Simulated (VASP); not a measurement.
# B4Cl (P-4m2) in VASP: notebook, part 2 of 2

VASP 6.6.1.

## Step 3: Single point, PBE

The input, INCAR:

```
SYSTEM = B4Cl
PREC = Accurate ; ENCUT = 520
EDIFF = 1E-6 ; ISMEAR = 0
SIGMA = 0.1 ; LREAL = .FALSE.
LASPH = .TRUE. ; NELM = 80
ALGO = Normal ; ISIF = 2
LWAVE = .FALSE. ; LCHARG = .TRUE.
GGA = PE ; LELF = .TRUE.
LVHAR = .TRUE. ; NBANDS = 18
```

The input, KPOINTS:

```
Automatic mesh
0
G
  4 4 4
  0 0 0
```

The input, POSCAR:

```
B4Cl
1.0
    2.9844529226      0.0000000000      0.0000000000
    0.0000000000      2.9844529226      0.0000000000
    0.0000000000      0.0000000000      5.6468096104
B Cl
4 1
Direct
    0.5000000000      0.0000000000      0.6649829490
    0.0000000000      0.5000000000      0.3350170510
    0.0000000000      0.0000000000      0.5000000000
    0.5000000000      0.5000000000      0.5000000000
    0.0000000000      0.0000000000      0.0000000000
```

Potentials or basis: VASP PAW PBE potentials, release 64 (B, Cl).

The run is started by

```sh
$ cat potpaw_PBE.64/B/POTCAR potpaw_PBE.64/Cl/POTCAR > POTCAR
$ mpirun -np 1 vasp_std > vasp.out
```

OUTCAR:

```text
SYSTEM = B4Cl
   PREC = Accurate
   ENCUT = 520
   EDIFF = 1E-6
   ISMEAR = 0
   LREAL = .FALSE.
   LASPH = .TRUE.
   NELM = 80
   ISIF = 2
   GGA = PE

 ion  position               nearest neighbor table
   1  0.500  0.000  0.665-   3 1.76   4 1.76   4 1.76   3 1.76   5 2.41   5 2.41
   2  0.000  0.500  0.335-   3 1.76   4 1.76   3 1.76   4 1.76   5 2.41   5 2.41
   3  0.000  0.000  0.500-   1 1.76   2 1.76   2 1.76   1 1.76   4 2.11   4 2.11   4 2.11   4 2.11

   4  0.500  0.500  0.500-   1 1.76   2 1.76   1 1.76   2 1.76   3 2.11   3 2.11   3 2.11   3 2.11

   5  0.000  0.000  0.000-   1 2.41   2 2.41   2 2.41   1 2.41

  LATTYP: Found a simple tetragonal cell.
 ALAT       =     2.9844529226
 C/A-ratio  =     1.8920752838

  Lattice vectors:

 A1 = (   2.9844529226,   0.0000000000,   0.0000000000)
 A2 = (   0.0000000000,   2.9844529226,   0.0000000000)
 A3 = (   0.0000000000,   0.0000000000,   5.6468096104)

Analysis of symmetry for initial positions (statically):
=====================================================================
 Subroutine PRICEL returns:
 Original cell was already a primitive cell.

 Routine SETGRP: Setting up the symmetry group for a
[... 172 lines left out ...]
 fundamental gap:      0.1319899245
 Fermi energy:         5.2881356650

 k-point     1 :       0.0000    0.0000    0.0000
  band No.  band energies     occupation
      1     -11.8193      2.00000
      2      -8.8079      2.00000
      3      -4.1180      2.00000
      4       0.7464      2.00000
      5       0.7464      2.00000
      6       2.4992      2.00000
[... 355 lines left out ...]
      5      -2.1460      2.00000
      6      -0.5056      2.00000
[... 10 lines left out ...]
     17      17.8674      0.00000
     18      17.8674      0.00000

------------------------ aborting loop because EDIFF is reached ----------------------------------------

  FORCE on cell =-STRESS in cart. coord.  units (eV):
  Direction    XX          YY          ZZ          XY          YZ          ZX
  --------------------------------------------------------------------------------------
  -------------------------------------------------------------------------------------
  Total        0.0019987      0.0019987     -0.0264592      0.0000000      0.0000000      0.0000000
  in kB        0.0636682      0.0636682     -0.8428571      0.0000000      0.0000000      0.0000000
  external PRESSURE =      -0.2385069 kB  Pullay stress =       0.0000000 kB

 VOLUME and BASIS-vectors are now :
 -----------------------------------------------------------------------------
  energy-cutoff  :      520.00
  volume of cell :       50.30
      direct lattice vectors                 reciprocal lattice vectors
     2.984452923  0.000000000  0.000000000     0.335069785  0.000000000  0.000000000
     0.000000000  2.984452923  0.000000000     0.000000000  0.335069785  0.000000000
     0.000000000  0.000000000  5.646809610     0.000000000  0.000000000  0.177091149

 POSITION                                       TOTAL-FORCE (eV/Angst)
 -----------------------------------------------------------------------------------
      1.49223      0.00000      3.75503        -0.000000     -0.000000      0.008653
      0.00000      1.49223      1.89178        -0.000000     -0.000000     -0.008653
      0.00000      0.00000      2.82340        -0.000000     -0.000000      0.000000
      1.49223      1.49223      2.82340        -0.000000      0.000000      0.000000
      0.00000      0.00000      0.00000         0.000000     -0.000000      0.000000
 -----------------------------------------------------------------------------------
    total drift:                               -0.000000      0.000000     -0.000000

  FREE ENERGIE OF THE ION-ELECTRON SYSTEM (eV)
  ---------------------------------------------------
  free  energy   TOTEN  =       -25.6762534445 eV

  energy  without entropy=      -25.6696916612  energy(sigma->0) =      -25.67297255
```

OSZICAR:

```text
N       E                     dE             d eps       ncg     rms          rms(c)
DAV:   1     0.454341520277E+02    0.45434E+02   -0.81330E+03   648   0.894E+02
DAV:   2    -0.256885789370E+02   -0.71123E+02   -0.68092E+02   878   0.183E+02
DAV:   3    -0.282782218156E+02   -0.25896E+01   -0.25598E+01   798   0.301E+01
DAV:   4    -0.282973135617E+02   -0.19092E-01   -0.19070E-01   856   0.287E+00
DAV:   5    -0.282975715168E+02   -0.25796E-03   -0.25792E-03   814   0.326E-01    0.101E+01
DAV:   6    -0.260147667652E+02    0.22828E+01   -0.15537E+01   842   0.170E+01    0.636E+00
DAV:   7    -0.257267510945E+02    0.28802E+00   -0.99747E-01   780   0.571E+00    0.454E+00
DAV:   8    -0.256814184618E+02    0.45333E-01   -0.31367E-01   714   0.298E+00    0.124E+00
DAV:   9    -0.256754066515E+02    0.60118E-02   -0.14663E-02   868   0.896E-01    0.610E-01
DAV:  10    -0.256762555341E+02   -0.84888E-03   -0.72668E-03   736   0.500E-01    0.121E-01
DAV:  11    -0.256762117081E+02    0.43826E-04   -0.39143E-04   864   0.138E-01    0.558E-02
DAV:  12    -0.256762483643E+02   -0.36656E-04   -0.13662E-04   790   0.701E-02    0.214E-02
DAV:  13    -0.256762520026E+02   -0.36383E-05   -0.65695E-06   820   0.166E-02    0.119E-02
DAV:  14    -0.256762533397E+02   -0.13371E-05   -0.14501E-06   670   0.812E-03    0.220E-03
DAV:  15    -0.256762534445E+02   -0.10483E-06   -0.62813E-07   554   0.560E-03
   1 F= -.25676253E+02 E0= -.25672973E+02  d E =-.656178E-02
```

stdout:

```text
POSCAR found type information on POSCAR B Cl
 POSCAR found :  2 types and       5 ions
 scaLAPACK will be used
 LDA part: xc-table for (Slater+PW92), standard interpolation
 POSCAR, INCAR and KPOINTS ok, starting setup
 FFT: planning ... GRIDC
 FFT: planning ... GRID_SOFT
 FFT: planning ... GRID
 WAVECAR not read
 entering main loop
```

It took 15 s on 1 thread of Intel Xeon 8481C, shared host; peak memory 0.16 GiB.

Results:

```yaml
Free_energy: -25.6763 eV
Pressure: 0.0 GPa
Largest_force: 0.009 eV/Å
Band_gap_on_the_k_mesh: zero (an odd number of electrons rules out a gap without spin polarisation)
```

Forces on the atoms (eV/Å):
```
B    0.000  0.000  0.009
B    0.000  0.000 -0.009
B    0.000  0.000  0.000
B    0.000  0.000  0.000
Cl   0.000  0.000  0.000
```

Levels at points of the mesh, in eV from the Fermi level:
| k point | band 6 | band 7 | band 8 | band 9 | band 10 | band 11 | band 12 | band 13 |
| --- | --- | --- | --- | --- | --- | --- | --- | --- |
| (0.00, 0.00, 0.00) | -2.79 | -1.74 | -1.74 | 0.34 | 2.52 | 2.52 | 2.80 | 3.07 |
| (0.50, 0.00, 0.00) | -4.61 | -2.05 | -1.04 | -0.62 | -0.44 | 2.16 | 2.46 | 5.57 |
| (0.50, 0.50, 0.00) | -5.78 | -5.53 | -5.53 | -2.91 | 0.41 | 0.66 | 0.66 | 4.78 |
| (0.00, 0.00, 0.50) | -4.40 | -2.17 | -2.17 | 2.14 | 2.42 | 3.18 | 3.18 | 4.21 |
| (0.50, 0.00, 0.50) | -3.99 | -2.95 | -1.86 | -1.03 | -0.74 | 0.76 | 3.93 | 5.59 |
| (0.50, 0.50, 0.50) | -5.79 | -5.79 | -3.09 | -2.66 | -2.62 | 1.65 | 1.65 | 6.14 |

Caveat: the k points lie up to 0.53 Å⁻¹ apart, too coarse for converged energies and pressures of a metal; an odd number of electrons without spin polarisation forces a metal; a magnetic or distorted state may lie lower.

The gap in the log of VASP goes by the Fermi energy; the results here count the filled bands.